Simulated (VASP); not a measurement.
# BeCdO2 (P4_12_12) in VASP: single point with PBE

Aim: the single point of BeCdO2 with PBE.

Program: VASP 6.6.1. These are calculated values, not measurements. Logs are shortened: lines on timing, memory, paths and dates and some standing lists are left out, and cuts for length are marked.

## 1. The cell of the first run

It takes space group P4_12_12 (No. 92, tetragonal). The conventional cell has a = 5.215 Å, b = 5.215 Å, c = 6.505 Å, α = 90.00°, β = 90.00°, γ = 90.00°. Be (site symmetry 2) has 4 O at 1.66 to 1.70 Å within 2.2 Å. Cd (site symmetry 2) has 4 O at 2.19 to 2.29 Å and 1 Be at 2.88 Å within 2.9 Å. O (site symmetry 1) has 2 Be at 1.66 to 1.70 Å and 2 Cd at 2.19 to 2.29 Å within 2.3 Å.

## 2. Single point, PBE

INCAR

```
SYSTEM = BeCdO2
  PREC = Accurate
  ENCUT = 600
  EDIFF = 1E-6
  ISMEAR = 0
  SIGMA = 0.15
  LREAL = .False.
  LASPH = .True.
  NELM = 120
  ALGO = Normal
  ISIF = 2
  LWAVE = .False.
  LCHARG = .False.
  GGA = PE
  NBANDS = 66
  GGA_COMPAT = .False.
```

KPOINTS

```
Automatic mesh
0
Gamma
  2 2 2
  0 0 0
```

POSCAR

```
BeCdO2
1.0
    5.2145215452      0.0000000000      0.0000000000
    0.0000000000      5.2145215452      0.0000000000
    0.0000000000      0.0000000000      6.5054119084
Be Cd O
4 4 8
Direct
    0.1937283219      0.1937283219      0.0000000000
    0.6937283219      0.3062716781      0.7500000000
    0.3062716781      0.6937283219      0.2500000000
    0.8062716781      0.8062716781      0.5000000000
    0.3038189937      0.6961810063      0.7500000000
    0.1961810063      0.1961810063      0.5000000000
    0.8038189937      0.8038189937      0.0000000000
    0.6961810063      0.3038189937      0.2500000000
    0.2682747900      0.3756279636      0.2005708739
    0.3756279636      0.2682747900      0.7994291261
    0.8756279636      0.2317252100      0.9505708739
    0.7682747900      0.1243720364      0.5494291261
    0.2317252100      0.8756279636      0.0494291261
    0.1243720364      0.7682747900      0.4505708739
    0.6243720364      0.7317252100      0.2994291261
    0.7317252100      0.6243720364      0.7005708739
```

Potentials or basis: VASP PAW PBE potentials, release 64 (Be, Cd, O).

Command:

```sh
$ cat potpaw_PBE.64/Be/POTCAR potpaw_PBE.64/Cd/POTCAR potpaw_PBE.64/O/POTCAR > POTCAR
$ mpirun -np 1 vasp_std > vasp.out
```

OUTCAR:

```text
SYSTEM = BeCdO2
   PREC = Accurate
   ENCUT = 600
   EDIFF = 1E-6
   ISMEAR = 0
   LREAL = .False.
   LASPH = .True.
   NELM = 120
   ISIF = 2
   GGA = PE

 ion  position               nearest neighbor table
   1  0.194  0.194  0.000-   9 1.66  10 1.66  11 1.70  13 1.70   7 2.88
   2  0.694  0.306  0.750-  11 1.66  12 1.66  10 1.70  16 1.70   5 2.88
   3  0.306  0.694  0.250-  13 1.66  14 1.66   9 1.70  15 1.70   8 2.88
   4  0.806  0.806  0.500-  15 1.66  16 1.66  12 1.70  14 1.70   6 2.88
   5  0.304  0.696  0.750-  13 2.19  14 2.19  10 2.29  16 2.29   2 2.88   6 3.12   7 3.12   6 3.12
                             7 3.12
   6  0.196  0.196  0.500-   9 2.19  10 2.19  12 2.29  14 2.29   4 2.88   5 3.12   8 3.12   5 3.12
                             8 3.12
   7  0.804  0.804  0.000-  15 2.19  16 2.19  11 2.29  13 2.29   1 2.88   5 3.12   8 3.12   8 3.12
                             5 3.12
   8  0.696  0.304  0.250-  11 2.19  12 2.19   9 2.29  15 2.29   3 2.88   6 3.12   7 3.12   7 3.12
                             6 3.12
   9  0.268  0.376  0.201-   1 1.66   3 1.70   6 2.19   8 2.29
  10  0.376  0.268  0.799-   1 1.66   2 1.70   6 2.19   5 2.29
  11  0.876  0.232  0.951-   2 1.66   1 1.70   8 2.19   7 2.29
  12  0.768  0.124  0.549-   2 1.66   4 1.70   8 2.19   6 2.29
  13  0.232  0.876  0.049-   3 1.66   1 1.70   5 2.19   7 2.29
  14  0.124  0.768  0.451-   3 1.66   4 1.70   5 2.19   6 2.29
  15  0.624  0.732  0.299-   4 1.66   3 1.70   7 2.19   8 2.29
  16  0.732  0.624  0.701-   4 1.66   2 1.70   7 2.19   5 2.29

  LATTYP: Found a simple tetragonal cell.
 ALAT       =     5.2145215452
 C/A-ratio  =     1.2475568184

  Lattice vectors:

 A1 = (   5.2145215452,   0.0000000000,   0.0000000000)
 A2 = (   0.0000000000,   5.2145215452,   0.0000000000)
 A3 = (   0.0000000000,   0.0000000000,   6.5054119084)

Analysis of symmetry for initial positions (statically):
=====================================================================
 Subroutine PRICEL returns:
 Original cell was already a primitive cell.

 Routine SETGRP: Setting up the symmetry group for a
 simple tetragonal supercell.

 Subroutine GETGRP returns: Found  8 space group operations
 (whereof  2 operations were pure point group operations)
 out of a pool of 16 trial point group operations.

The static configuration has the point symmetry C_2 .
 The point group associated with its full space group is D_4 .

Analysis of symmetry for dynamics (positions and initial velocities):
=====================================================================
 Subroutine PRICEL returns:
 Original cell was already a primitive cell.

 Routine SETGRP: Setting up the symmetry group for a
 simple tetragonal supercell.

 Subroutine GETGRP returns: Found  8 space group operations
 (whereof  2 operations were pure point group operations)
 out of a pool of 16 trial point group operations.

The dynamic configuration has the point symmetry C_2 .
 The point group associated with its full space group is D_4 .

 Subroutine INISYM returns: Found  8 space group operations
 (whereof  2 operations are pure point group operations),
 and found     1 'primitive' translations

----------------------------------------------------------------------------------------

                                     Primitive cell

  volume of cell :     176.8902

  direct lattice vectors                    reciprocal lattice vectors
     5.214521545  0.000000000  0.000000000     0.191772148  0.000000000  0.000000000
     0.000000000  5.214521545  0.000000000     0.000000000  0.191772148  0.000000000
     0.000000000  0.000000000  6.505411908     0.000000000  0.000000000  0.153718168

  length of vectors
     5.214521545  5.214521545  6.505411908     0.191772148  0.191772148  0.153718168

  position of ions in fractional coordinates (direct lattice)
     0.193728322  0.193728322  0.000000000
     0.693728322  0.306271678  0.750000000
     0.306271678  0.693728322  0.250000000
     0.806271678  0.806271678  0.500000000
     0.303818994  0.696181006  0.750000000
     0.196181006  0.196181006  0.500000000
[... 8 lines left out ...]
     0.624372036  0.731725210  0.299429126
     0.731725210  0.624372036  0.700570874

  ion indices of the primitive-cell ions
   primitive index   ion index
                 1           1
                 2           2
                 3           3
                 4           4
                 5           5
                 6           6
[... 8 lines left out ...]
                15          15
                16          16

----------------------------------------------------------------------------------------

 KPOINTS: Automatic mesh

Automatic generation of k-mesh.
 Grid dimensions read from file:
 generate k-points for:    2    2    2

 Generating k-lattice:

  Cartesian coordinates                     Fractional coordinates (reciprocal lattice)
     0.095886074  0.000000000  0.000000000     0.500000000  0.000000000  0.000000000
     0.000000000  0.095886074  0.000000000     0.000000000  0.500000000  0.000000000
     0.000000000  0.000000000  0.076859084     0.000000000  0.000000000  0.500000000

  Length of vectors
     0.095886074  0.095886074  0.076859084

  Shift w.r.t. Gamma in fractional coordinates (k-lattice)
     0.000000000  0.000000000  0.000000000

 Subroutine IBZKPT returns following result:
 ===========================================

 Found      6 irreducible k-points:

 Following reciprocal coordinates:
            Coordinates               Weight
  0.000000  0.000000  0.000000      1.000000
  0.500000  0.000000  0.000000      2.000000
  0.500000  0.500000  0.000000      1.000000
  0.000000  0.000000  0.500000      1.000000
  0.500000  0.000000  0.500000      2.000000
  0.500000  0.500000  0.500000      1.000000
   k-points           NKPTS =      6   k-points in BZ     NKDIM =      6   number of bands    NBANDS=     66
   number of dos      NEDOS =    301   number of ions     NIONS =     16
   total plane-waves  NPLWV =  95256
   dimension x,y,z NGX =    42 NGY =   42 NGZ =   54
   dimension x,y,z NGXF=    84 NGYF=   84 NGZF=  108
   ions per type =               4   4   8
   NGX,Y,Z   is equivalent  to a cutoff of  13.39, 13.39, 13.80 a.u.
   NGXF,Y,Z  is equivalent  to a cutoff of  26.78, 26.78, 27.60 a.u.
 SYSTEM =  BeCdO2
   PREC   = accura    normal or accurate (medium, high low for compatibility)
   ISTART =      0    job   : 0-new  1-cont  2-samecut
   ICHARG =      2    charge: 1-file 2-atom 10-const
   ISPIN  =      1    spin polarized calculation?
   LNONCOLLINEAR =      F non collinear calculations
   LSORBIT =      F    spin-orbit coupling
   LASPH  =      T    aspherical Exc in radial PAW
   ENCUT  =  600.0 eV  44.10 Ry    6.64 a.u.  10.41 10.41 12.99*2*pi/ulx,y,z
   NELM   =    120;   NELMIN=  2; NELMDL= -5     # of ELM steps
   EDIFF  = 0.1E-05   stopping-criterion for ELM
   LREAL  =      F    real-space projection
   EDIFFG = 0.1E-04   stopping-criterion for IOM
   NSW    =      0    number of steps for IOM
   IBRION =     -1    ionic relax: 0-MD 1-quasi-New 2-CG
   NFREE  =      0    steps in history (QN), initial steepest desc. (CG)
   ISIF   =      2    stress and relaxation
   ISYM   =      2    0-nonsym 1-usesym 2-fastsym
   POTIM  = 0.5000    time-step for ionic-motion
   TEBEG  =    0.0;   TEEND  =   0.0 temperature during run
   PSTRESS=    0.0 pullay stress
   NELECT =     104.0000    total number of electrons
   NUPDOWN=      -1.0000    fix difference up-down
   EMIN   =  10.00;   EMAX   =-10.00  energy-range for DOS
   EFERMI =   0.00;   METHOD = LEGACY
   ISMEAR =     0;   SIGMA  =   0.15  broadening in eV -4-tet -1-fermi 0-gaus
   EFERMI_NEDOS =   21; number of points for ismear=-14 and -15
   IALGO  =     38    algorithm
   IMIX   =      4    mixing-type and parameters
     AMIX     =   0.40;   BMIX     =  1.00
     AMIX_MAG =   1.60;   BMIX_MAG =  1.00
  volume/ion in A,a.u.               =      11.06        74.61
  Fermi-wavevector in a.u.,A,eV,Ry     =   1.371465  2.591693 25.591416  1.880916
  Thomas-Fermi vector in A             =   2.497159
   LORBIT       =      0    0 simple, 1 ext, 2 COOP (PROOUT), +10 PAW based schemes
   GGA     = PE    functional components
   LHFCALC =     F    Hartree Fock is set to
   AEXX    =    0.0000 exact exchange contribution
   IVDW    =     0    specifies the selected vdW correction
   LEPSILON=     F    determine dielectric tensor
   LRPA    =     F    only Hartree local field effects (RPA)
 non-spin polarized calculation
 Gauss-broadening in eV      SIGMA  =   0.15
  energy-cutoff  :      600.00
  volume of cell :      176.89
 maximum number of plane-waves:      5944
 NGX is ok and might be reduce to    42

 number of electron     104.0000002 magnetization

 Free energy of the ion-electron system (eV)
  ---------------------------------------------------
  ext. energy  EPLUGINS =         0.00000000
  ---------------------------------------------------
  free energy    TOTEN  =       -86.36745882 eV

  energy without entropy =      -86.36745882  energy(sigma->0) =      -86.36745882

 E-fermi :   2.3410     XC(G=0): -10.8825

 val. band max:        1.6760288277   @ k =   0.0000   0.0000   0.0000
 cond. band min:       3.0583563399   @ k =   0.0000   0.0000   0.0000
 fundamental gap:      1.3823275122
 Fermi energy:         2.3409790337

 k-point     1 :       0.0000    0.0000    0.0000
  band No.  band energies     occupation
      1     -15.9337      2.00000
      2     -15.2124      2.00000
      3     -15.2124      2.00000
      4     -14.7819      2.00000
      5     -14.7819      2.00000
      6     -14.7674      2.00000
[... 56 lines left out ...]
     63      10.9590      0.00000
     64      11.8621      0.00000

 k-point     2 :       0.5000    0.0000    0.0000
  band No.  band energies     occupation
      1     -15.5762      2.00000
      2     -15.5762      2.00000
      3     -15.0099      2.00000
      4     -15.0099      2.00000
      5     -14.7413      2.00000
      6     -14.7413      2.00000
[... 56 lines left out ...]
     63      11.7082      0.00000
     64      11.7082      0.00000

 k-point     3 :       0.5000    0.5000    0.0000
  band No.  band energies     occupation
      1     -15.3235      2.00000
      2     -15.3235      2.00000
      3     -15.2487      2.00000
      4     -15.2487      2.00000
      5     -14.7254      2.00000
      6     -14.7254      2.00000
[... 56 lines left out ...]
     63      11.2813      0.00000
     64      11.2813      0.00000

 k-point     4 :       0.0000    0.0000    0.5000
  band No.  band energies     occupation
      1     -15.6853      2.00000
      2     -15.6853      2.00000
      3     -14.8067      2.00000
      4     -14.8067      2.00000
      5     -14.7714      2.00000
      6     -14.7714      2.00000
[... 56 lines left out ...]
     63      11.7677      0.00000
     64      11.7677      0.00000

 k-point     5 :       0.5000    0.0000    0.5000
  band No.  band energies     occupation
      1     -15.5123      2.00000
      2     -15.5123      2.00000
      3     -15.0887      2.00000
      4     -15.0887      2.00000
      5     -14.7278      2.00000
      6     -14.7278      2.00000
[... 56 lines left out ...]
     63      11.4981      0.00000
     64      11.4981      0.00000

 k-point     6 :       0.5000    0.5000    0.5000
  band No.  band energies     occupation
      1     -15.2572      2.00000
      2     -15.2572      2.00000
      3     -15.2572      2.00000
      4     -15.2572      2.00000
      5     -14.7307      2.00000
      6     -14.7307      2.00000
[... 56 lines left out ...]
     63      11.1483      0.00000
     64      11.1483      0.00000
 [bands above 64 left out]

------------------------ aborting loop because EDIFF is reached ----------------------------------------

  FORCE on cell =-STRESS in cart. coord.  units (eV):
  Direction    XX          YY          ZZ          XY          YZ          ZX
  --------------------------------------------------------------------------------------
  -------------------------------------------------------------------------------------
  Total        0.2696076      0.2696076      0.8205269      0.0000000      0.0000000      0.0000000
  in kB        2.4419624      2.4419624      7.4318969      0.0000000      0.0000000      0.0000000
  external PRESSURE =       4.1052739 kB  Pullay stress =       0.0000000 kB

 VOLUME and BASIS-vectors are now :
 -----------------------------------------------------------------------------
  energy-cutoff  :      600.00
  volume of cell :      176.89
      direct lattice vectors                 reciprocal lattice vectors
     5.214521545  0.000000000  0.000000000     0.191772148  0.000000000  0.000000000
     0.000000000  5.214521545  0.000000000     0.000000000  0.191772148  0.000000000
     0.000000000  0.000000000  6.505411908     0.000000000  0.000000000  0.153718168

 POSITION                                       TOTAL-FORCE (eV/Angst)
 -----------------------------------------------------------------------------------
      1.01020      1.01020      0.00000         0.039609      0.039609      0.000000
      3.61746      1.59706      4.87906         0.039609     -0.039609      0.000000
      1.59706      3.61746      1.62635        -0.039609      0.039609      0.000000
      4.20432      4.20432      3.25271        -0.039609     -0.039609      0.000000
      1.58427      3.63025      4.87906        -0.013476      0.013476      0.000000
      1.02299      1.02299      3.25271         0.013476      0.013476      0.000000
[... 8 lines left out ...]
      3.25580      3.81560      1.94791        -0.027185      0.027609      0.072330
      3.81560      3.25580      4.55750         0.027609     -0.027185     -0.072330
 -----------------------------------------------------------------------------------
    total drift:                                0.000000     -0.000000      0.000000

  FREE ENERGIE OF THE ION-ELECTRON SYSTEM (eV)
  ---------------------------------------------------
  free  energy   TOTEN  =       -86.3674588177 eV

  energy  without entropy=      -86.3674588177  energy(sigma->0) =      -86.36745882
```

Wall time 95 s (1 thread of Intel Xeon (Emerald Rapids), shared host); peak memory 0.33 GiB.

What came out:

| Property | Result |
| --- | --- |
| Free energy | -86.3675 eV |
| Pressure | 0.4 GPa |
| Largest force | 0.082 eV/Å |
| Band gap on the k mesh | 1.38 eV |

Forces on the atoms (eV/Å):
```
Be   0.040  0.040  0.000
Be   0.040 -0.040  0.000
Be  -0.040  0.040  0.000
Be  -0.040 -0.040  0.000
Cd  -0.013  0.013  0.000
Cd   0.013  0.013  0.000
Cd  -0.013 -0.013  0.000
Cd   0.013 -0.013  0.000
O   -0.028  0.027 -0.072
O    0.027 -0.028  0.072
O    0.027  0.028 -0.072
O   -0.028 -0.027  0.072
O    0.028  0.027  0.072
O   -0.027 -0.028 -0.072
O   -0.027  0.028  0.072
O    0.028 -0.027 -0.072
```

Caveat: the k points lie up to 0.60 Å⁻¹ apart.
